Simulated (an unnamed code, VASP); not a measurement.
## One calculation of Cu, two programs

```
CELL_PARAMETERS angstrom
-1.39170 1.39170 1.34108
1.39170 -1.39170 1.34108
1.39170 1.39170 -1.34108
ATOMIC_POSITIONS crystal
Cu 0.00000 0.00000 0.00000
```

Alike in both runs: task single point; functional LDA; k mesh 22 × 22 × 22; occupations gaussian, width 0.15 eV; no spin polarisation.

|  | VASP | unnamed code |
| --- | --- | --- |
| version | VASP 6.6.1 | unnamed code |
| potentials or method | VASP PAW LDA potentials, release 64 (Cu) | scalar-relativistic, plane waves, PAW |
| plane-wave cutoff (eV) | 520 | 520 |
| valence electrons in the cell | 11 | 19 |

|  | VASP | unnamed code | unnamed code less VASP |
| --- | --- | --- | --- |
| gap on the k mesh at the Fermi level (eV) | none | none | - |
| pressure (GPa) | 11.5 | 10.6 | -0.97 |
| traceless stress, the component that is largest in VASP (GPa) | -0.18 | -0.17 | +0.004 |

The unnamed code warns that its potentials were made for another functional, while VASP's fit it. LDA's correlation is that of Perdew and Zunger in VASP and of Perdew and Wang (1992) in the unnamed code. A gap of «none» marks a metal or a gap that the smearing closes. VASP's potentials hold 11 valence electrons a cell and the unnamed code's 19, so a difference there can come from the potentials and not from the codes.

How long it took:

|  | VASP | unnamed code |
| --- | --- | --- |
| wall time | not given | 3.3 s |
| run on | 1 core | 1 thread |
| processor | Intel Xeon Platinum 8275CL (Skylake/Cascade Lake) | AMD EPYC 9R45 (Zen 5) |
| launch command | `mpirun -np 1 vasp_std > vasp.out` | `dft run input.yaml --threads 1 --pin off --max-ram 2048MiB --backend cpu --events-out ev --progress --plain --runs-dir out` |

Each time is that of a single run on a host shared with other jobs, which can slow it. A run may also have computed things that aren't shown. The unnamed code was a development build.
